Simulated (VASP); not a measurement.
# SrO (I4/mmm) in VASP: further runs

SrO is run at these levels: PBE; tasks: single point.

All numbers are computed with VASP 6.6.1; they aren't measurements. Logs are shortened: lines on timing, memory, paths and dates and some standing lists are left out, and cuts for length are marked.

## 1. The cell of the first run

The structure is tetragonal, space group I4/mmm (No. 139). Conventional cell: a = 3.698 Å, b = 3.698 Å, c = 5.168 Å, α = 90.00°, β = 90.00°, γ = 90.00°. Within 3.4 Å of Sr (site symmetry 4/mmm) lie 6 O at 2.58 to 2.61 Å. O (site symmetry 4/mmm) has 6 Sr at 2.58 to 2.61 Å within 3.4 Å.

## 2. Single point, PBE

File INCAR:

```
SYSTEM = SrO
PREC = Accurate
ENCUT = 600
EDIFF = 1E-6
ISMEAR = 0
SIGMA = 0.1
LREAL = .False.
LASPH = .True.
NELM = 120
ALGO = Normal
ISIF = 2
LWAVE = .False.
LCHARG = .False.
GGA = PE
NBANDS = 24
GGA_COMPAT = .False.
```

File KPOINTS:

```
Automatic mesh
0
Gamma
  6 6 4
  0 0 0
```

File POSCAR:

```
SrO
1.0
    3.6978439527      0.0000000000      0.0000000000
    0.0000000000      3.6978439527      0.0000000000
    0.0000000000      0.0000000000      5.1676770419
Sr O
2 2
Direct
    0.0000000000      0.0000000000      0.0000000000
    0.5000000000      0.5000000000      0.5000000000
    0.5000000000      0.5000000000      0.0000000000
    0.0000000000      1.0000000000      0.5000000000
```

Potentials or basis: VASP PAW PBE potentials, release 64 (Sr_sv, O).

Started as:

```
cat potpaw_PBE.64/Sr_sv/POTCAR potpaw_PBE.64/O/POTCAR > POTCAR
mpirun -np 1 vasp_std > vasp.out
```

OUTCAR:

```text
SYSTEM = SrO
   PREC = Accurate
   ENCUT = 600
   EDIFF = 1E-6
   ISMEAR = 0
   LREAL = .False.
   LASPH = .True.
   NELM = 120
   ISIF = 2
   GGA = PE

 ion  position               nearest neighbor table
   1  0.000  0.000  0.000-   4 2.58   4 2.58   3 2.61   3 2.61   3 2.61   3 2.61   2 3.68   2 3.68
                             2 3.68   2 3.68   2 3.68   2 3.68   2 3.68   2 3.68
   2  0.500  0.500  0.500-   3 2.58   3 2.58   4 2.61   4 2.61   4 2.61   4 2.61   1 3.68   1 3.68
                             1 3.68   1 3.68   1 3.68   1 3.68   1 3.68   1 3.68
   3  0.500  0.500  0.000-   2 2.58   2 2.58   1 2.61   1 2.61   1 2.61   1 2.61
   4  0.000  0.000  0.500-   1 2.58   1 2.58   2 2.61   2 2.61   2 2.61   2 2.61

  LATTYP: Found a simple tetragonal cell.
 ALAT       =     3.6978439527
 C/A-ratio  =     1.3974838062

  Lattice vectors:

 A1 = (   3.6978439527,   0.0000000000,   0.0000000000)
 A2 = (   0.0000000000,   3.6978439527,   0.0000000000)
 A3 = (   0.0000000000,   0.0000000000,   5.1676770419)

Analysis of symmetry for initial positions (statically):
=====================================================================
 Subroutine PRICEL returns following result:

  LATTYP: Found a body centered tetragonal cell.
 ALAT       =     3.6978439527
 C/A-ratio  =     1.3974838062

  Lattice vectors:

 A1 = (  -1.8489219763,  -1.8489219763,  -2.5838385209)
 A2 = (   1.8489219763,   1.8489219763,  -2.5838385210)
 A3 = (   1.8489219763,  -1.8489219763,   2.5838385209)

   2 primitive cells build up your supercell.

 Routine SETGRP: Setting up the symmetry group for a
 simple tetragonal supercell.

 Subroutine GETGRP returns: Found 16 space group operations
 (whereof 16 operations were pure point group operations)
 out of a pool of 16 trial point group operations.

The static configuration has the point symmetry D_4h.

Analysis of symmetry for dynamics (positions and initial velocities):
=====================================================================
 Subroutine PRICEL returns following result:

  LATTYP: Found a body centered tetragonal cell.
 ALAT       =     3.6978439527
 C/A-ratio  =     1.3974838062

  Lattice vectors:

 A1 = (  -1.8489219763,  -1.8489219763,  -2.5838385209)
 A2 = (   1.8489219763,   1.8489219763,  -2.5838385210)
 A3 = (   1.8489219763,  -1.8489219763,   2.5838385209)

   2 primitive cells build up your supercell.

 Routine SETGRP: Setting up the symmetry group for a
 simple tetragonal supercell.

 Subroutine GETGRP returns: Found 16 space group operations
 (whereof 16 operations were pure point group operations)
 out of a pool of 16 trial point group operations.

The dynamic configuration has the point symmetry D_4h.

 Subroutine INISYM returns: Found 16 space group operations
 (whereof 16 operations are pure point group operations),
 and found     2 'primitive' translations

----------------------------------------------------------------------------------------

                                     Primitive cell

  volume of cell :      35.3315

  direct lattice vectors                    reciprocal lattice vectors
    -1.848921976 -1.848921976 -2.583838521    -0.000000000 -0.270427853 -0.193510545
     1.848921976  1.848921976 -2.583838521     0.270427853 -0.000000000 -0.193510545
     1.848921976 -1.848921976  2.583838521     0.270427853 -0.270427853  0.000000000

  length of vectors
     3.676036786  3.676036786  3.676036786     0.332532035  0.332532035  0.382442737

  position of ions in fractional coordinates (direct lattice)
     0.000000000  0.000000000  0.000000000
     0.500000000  0.500000000  0.000000000

  ion indices of the primitive-cell ions
   primitive index   ion index
                 1           1
                 2           4

----------------------------------------------------------------------------------------

 KPOINTS: Automatic mesh

Automatic generation of k-mesh.
 Grid dimensions read from file:
 generate k-points for:    6    6    4

 Generating k-lattice:

  Cartesian coordinates                     Fractional coordinates (reciprocal lattice)
     0.045071309  0.000000000  0.000000000     0.166666667  0.000000000  0.000000000
     0.000000000  0.045071309  0.000000000     0.000000000  0.166666667  0.000000000
     0.000000000  0.000000000  0.048377636     0.000000000  0.000000000  0.250000000

  Length of vectors
     0.045071309  0.045071309  0.048377636

  Shift w.r.t. Gamma in fractional coordinates (k-lattice)
     0.000000000  0.000000000  0.000000000

 Subroutine IBZKPT returns following result:
 ===========================================

 Found     30 irreducible k-points:

 Following reciprocal coordinates:
            Coordinates               Weight
  0.000000  0.000000  0.000000      1.000000
  0.166667  0.000000  0.000000      4.000000
  0.333333  0.000000  0.000000      4.000000
  0.500000  0.000000  0.000000      2.000000
  0.166667  0.166667  0.000000      4.000000
  0.333333  0.166667  0.000000      8.000000
[... 16 lines left out ...]
  0.333333  0.000000  0.500000      4.000000
  0.500000  0.000000  0.500000      2.000000
 [... further k-points ...]
   k-points           NKPTS =     30   k-points in BZ     NKDIM =     30   number of bands    NBANDS=     24
   number of dos      NEDOS =    301   number of ions     NIONS =      4
   total plane-waves  NPLWV =  37800
   dimension x,y,z NGX =    30 NGY =   30 NGZ =   42
   dimension x,y,z NGXF=    60 NGYF=   60 NGZF=   84
   ions per type =               2   2
   NGX,Y,Z   is equivalent  to a cutoff of  13.49, 13.49, 13.51 a.u.
   NGXF,Y,Z  is equivalent  to a cutoff of  26.97, 26.97, 27.02 a.u.
 SYSTEM =  SrO
   PREC   = accura    normal or accurate (medium, high low for compatibility)
   ISTART =      0    job   : 0-new  1-cont  2-samecut
   ICHARG =      2    charge: 1-file 2-atom 10-const
   ISPIN  =      1    spin polarized calculation?
   LNONCOLLINEAR =      F non collinear calculations
   LSORBIT =      F    spin-orbit coupling
   LASPH  =      T    aspherical Exc in radial PAW
   ENCUT  =  600.0 eV  44.10 Ry    6.64 a.u.   7.39  7.39 10.32*2*pi/ulx,y,z
   NELM   =    120;   NELMIN=  2; NELMDL= -5     # of ELM steps
   EDIFF  = 0.1E-05   stopping-criterion for ELM
   LREAL  =      F    real-space projection
   EDIFFG = 0.1E-04   stopping-criterion for IOM
   NSW    =      0    number of steps for IOM
   IBRION =     -1    ionic relax: 0-MD 1-quasi-New 2-CG
   NFREE  =      0    steps in history (QN), initial steepest desc. (CG)
   ISIF   =      2    stress and relaxation
   ISYM   =      2    0-nonsym 1-usesym 2-fastsym
   POTIM  = 0.5000    time-step for ionic-motion
   TEBEG  =    0.0;   TEEND  =   0.0 temperature during run
   PSTRESS=    0.0 pullay stress
   NELECT =      32.0000    total number of electrons
   NUPDOWN=      -1.0000    fix difference up-down
   EMIN   =  10.00;   EMAX   =-10.00  energy-range for DOS
   EFERMI =   0.00;   METHOD = LEGACY
   ISMEAR =     0;   SIGMA  =   0.10  broadening in eV -4-tet -1-fermi 0-gaus
   EFERMI_NEDOS =   21; number of points for ismear=-14 and -15
   IALGO  =     38    algorithm
   IMIX   =      4    mixing-type and parameters
     AMIX     =   0.40;   BMIX     =  1.00
     AMIX_MAG =   1.60;   BMIX_MAG =  1.00
  volume/ion in A,a.u.               =      17.67       119.21
  Fermi-wavevector in a.u.,A,eV,Ry     =   1.257170  2.375707 21.503684  1.580476
  Thomas-Fermi vector in A             =   2.390842
   LORBIT       =      0    0 simple, 1 ext, 2 COOP (PROOUT), +10 PAW based schemes
   GGA     = PE    functional components
   LHFCALC =     F    Hartree Fock is set to
   AEXX    =    0.0000 exact exchange contribution
   IVDW    =     0    specifies the selected vdW correction
   LEPSILON=     F    determine dielectric tensor
   LRPA    =     F    only Hartree local field effects (RPA)
 non-spin polarized calculation
 Gauss-broadening in eV      SIGMA  =   0.10
  energy-cutoff  :      600.00
  volume of cell :       70.66
 maximum number of plane-waves:      2397
 NGX is ok and might be reduce to    30

 number of electron      31.9999988 magnetization

 Free energy of the ion-electron system (eV)
  ---------------------------------------------------
  ext. energy  EPLUGINS =         0.00000000
  ---------------------------------------------------
  free energy    TOTEN  =       -24.11067827 eV

  energy without entropy =      -24.11067827  energy(sigma->0) =      -24.11067827

 E-fermi :   1.9588     XC(G=0):  -9.8446

 val. band max:        1.5093544328   @ k =   0.0000   0.0000   0.0000
 cond. band min:       4.7397405611   @ k =   0.0000   0.0000   0.0000
 fundamental gap:      3.2303861283
 Fermi energy:         1.9587825607

 k-point     1 :       0.0000    0.0000    0.0000
  band No.  band energies     occupation
      1     -31.0437      2.00000
      2     -30.8900      2.00000
      3     -13.5597      2.00000
      4     -13.5577      2.00000
      5     -13.5170      2.00000
      6     -13.0565      2.00000
[... 16 lines left out ...]
     23       9.6121      0.00000
     24       9.7709      0.00000

 k-point     2 :       0.1667    0.0000    0.0000
  band No.  band energies     occupation
      1     -31.0241      2.00000
      2     -30.8907      2.00000
      3     -14.0028      2.00000
      4     -13.9565      2.00000
      5     -13.4943      2.00000
      6     -13.0151      2.00000
[... 16 lines left out ...]
     23       9.9816      0.00000
     24      10.0729      0.00000

 k-point     3 :       0.3333    0.0000    0.0000
  band No.  band energies     occupation
      1     -30.9773      2.00000
      2     -30.8999      2.00000
      3     -14.4867      2.00000
      4     -14.4483      2.00000
      5     -13.3207      2.00000
      6     -12.9145      2.00000
[... 16 lines left out ...]
     23      10.1932      0.00000
     24      10.7867      0.00000
[... 514 lines left out ...]
 k-point    23 :       0.3333    0.0000    0.5000
  band No.  band energies     occupation
      1     -30.9372      2.00000
      2     -30.9372      2.00000
      3     -14.8765      2.00000
      4     -14.8765      2.00000
      5     -12.8276      2.00000
      6     -12.8276      2.00000
[... 16 lines left out ...]
     23       9.9996      0.00000
     24       9.9996      0.00000

 k-point    24 :       0.5000    0.0000    0.5000
  band No.  band energies     occupation
      1     -30.9274      2.00000
      2     -30.9274      2.00000
      3     -15.0259      2.00000
      4     -15.0259      2.00000
      5     -12.8061      2.00000
      6     -12.8061      2.00000
[... 16 lines left out ...]
     23      10.1205      0.00000
     24      10.1205      0.00000

 [... further k-points ...]

------------------------ aborting loop because EDIFF is reached ----------------------------------------

  FORCE on cell =-STRESS in cart. coord.  units (eV):
  Direction    XX          YY          ZZ          XY          YZ          ZX
  --------------------------------------------------------------------------------------
  -------------------------------------------------------------------------------------
  Total       -0.3181638     -0.3181638      0.2967422      0.0000000     -0.0000000      0.0000000
  in kB       -7.2138786     -7.2138786      6.7281762      0.0000000     -0.0000000      0.0000000
  external PRESSURE =      -2.5665270 kB  Pullay stress =       0.0000000 kB

 VOLUME and BASIS-vectors are now :
 -----------------------------------------------------------------------------
  energy-cutoff  :      600.00
  volume of cell :       70.66
      direct lattice vectors                 reciprocal lattice vectors
     3.697843953  0.000000000  0.000000000     0.270427853  0.000000000  0.000000000
     0.000000000  3.697843953  0.000000000     0.000000000  0.270427853  0.000000000
     0.000000000  0.000000000  5.167677042     0.000000000  0.000000000  0.193510545

 POSITION                                       TOTAL-FORCE (eV/Angst)
 -----------------------------------------------------------------------------------
      0.00000      0.00000      0.00000         0.000000     -0.000000      0.000000
      1.84892      1.84892      2.58384        -0.000000      0.000000     -0.000000
      1.84892      1.84892      0.00000        -0.000000     -0.000000      0.000000
      0.00000      0.00000      2.58384         0.000000      0.000000      0.000000
 -----------------------------------------------------------------------------------
    total drift:                                0.000000      0.000000     -0.000000

  FREE ENERGIE OF THE ION-ELECTRON SYSTEM (eV)
  ---------------------------------------------------
  free  energy   TOTEN  =       -24.1106782714 eV

  energy  without entropy=      -24.1106782714  energy(sigma->0) =      -24.11067827
```

It took 85 s on 1 thread of Intel Xeon 8481C, shared host; peak memory 0.21 GiB.

Results:

* Free energy: -24.1107 eV
* Pressure: -0.3 GPa
* Band gap on the k mesh: 3.23 eV

A k mesh can miss the band edges.

## 3. Single point, PBE

File INCAR:

```
PREC = Accurate ; ENCUT = 600
EDIFF = 1E-6 ; ISMEAR = 0
SIGMA = 0.02 ; LREAL = False
LASPH = True ; NELM = 120
ALGO = Normal ; ISIF = 2
LWAVE = False ; LCHARG = True
GGA = PE ; LELF = True
LVHAR = True ; NBANDS = 24
GGA_COMPAT = False
```

File KPOINTS:

```
Automatic mesh
0
Gamma
  6 6 6
```

POSCAR, as its differences from that of step 2:

```diff
@@ -4,3 +4,3 @@
     0.0000000000      3.6978439527      0.0000000000
-    0.0000000000      0.0000000000      5.1676770419
+    0.0000000000      0.0000000000      5.1752981236
 Sr O
```

Potentials or basis: VASP PAW PBE potentials, release 64 (Sr_sv, O).

Started as:

```
cat potpaw_PBE.64/Sr_sv/POTCAR potpaw_PBE.64/O/POTCAR > POTCAR
mpirun -np 1 vasp_std > vasp.out
```

It took 96 s on 1 thread of Intel Xeon 8481C, shared host; peak memory 0.23 GiB.

The run converged. Its results:

- Free energy: -24.1116 eV
- Pressure: -0.4 GPa
- Band gap on the k mesh: 3.24 eV

Stress tensor (GPa, compression positive):
```
-0.79  0.00  0.00
 0.00 -0.79  0.00
 0.00  0.00  0.41
```

Levels at points of the mesh, in eV from the valence-band top:
| k point | band 14 | band 15 | band 16 | band 17 | band 18 | band 19 |
| --- | --- | --- | --- | --- | --- | --- |
| (0.00, 0.00, 0.00) | -0.03 | -0.03 | 0.00 | 3.24 | 3.68 | 6.07 |
| (0.50, 0.00, 0.00) | -0.98 | -0.43 | -0.43 | 6.02 | 6.02 | 6.66 |
| (0.50, 0.50, 0.00) | -0.15 | -0.11 | -0.11 | 3.28 | 3.28 | 7.48 |
| (0.00, 0.00, 0.50) | -0.19 | -0.19 | -0.19 | 4.34 | 4.34 | 5.61 |
| (0.50, 0.00, 0.50) | -1.08 | -1.08 | -1.08 | 6.36 | 6.36 | 8.11 |
| (0.50, 0.50, 0.50) | -0.52 | -0.52 | -0.52 | 5.94 | 5.94 | 5.94 |

## 4. Single point, PBE

File INCAR:

```
SYSTEM = SrO
ALGO = Normal
EDIFF = 1E-6
ENCUT = 600
GGA = PE
GGA_COMPAT = .False.
ISIF = 2
ISMEAR = 0
LASPH = .True.
LCHARG = .True.
LELF = .True.
LREAL = .False.
LVHAR = .True.
LWAVE = .False.
NBANDS = 24
NELM = 120
PREC = Accurate
SIGMA = 0.02
```

File KPOINTS:

```
k-points
0
Gamma
  6 6 6
  0 0 0
```

POSCAR, as its differences from that of step 3:

```diff
@@ -4,3 +4,3 @@
     0.0000000000      3.6978439527      0.0000000000
-    0.0000000000      0.0000000000      5.1752981236
+    0.0000000000      0.0000000000      5.1676770419
 Sr O
```

Started as:

```
cat potpaw_PBE.64/Sr_sv/POTCAR potpaw_PBE.64/O/POTCAR > POTCAR
mpirun -np 1 vasp_std > vasp.out
```

It took 98 s on 1 thread of Intel Xeon 8481C, shared host; peak memory 0.23 GiB.

The run converged. Its results:

```
Free energy            : -24.1111 eV
Pressure               : -0.3 GPa
Band gap on the k mesh : 3.23 eV
```

Stress tensor (GPa, compression positive):
```
-0.72  0.00  0.00
 0.00 -0.72  0.00
 0.00  0.00  0.67
```

Levels at points of the mesh, in eV from the valence-band top:
```
           k point  band 13  band 14  band 15  band 16  band 17  band 18  band 19  band 20
(0.00, 0.00, 0.00)    -0.15    -0.04    -0.04     0.00     3.23     3.68     6.07     6.07
(0.50, 0.00, 0.00)    -0.98    -0.98    -0.42    -0.42     6.02     6.02     6.66     6.66
(0.50, 0.50, 0.00)    -0.15    -0.15    -0.11    -0.11     3.27     3.27     7.49     7.49
(0.00, 0.00, 0.50)    -0.20    -0.20    -0.20    -0.20     4.34     4.34     5.61     5.61
(0.50, 0.00, 0.50)    -1.09    -1.09    -1.09    -1.09     6.36     6.36     8.12     8.12
(0.50, 0.50, 0.50)    -0.53    -0.53    -0.53    -0.53     5.95     5.95     5.95     5.95
```

A k mesh can miss the band edges.

[end of part 1 of 2]
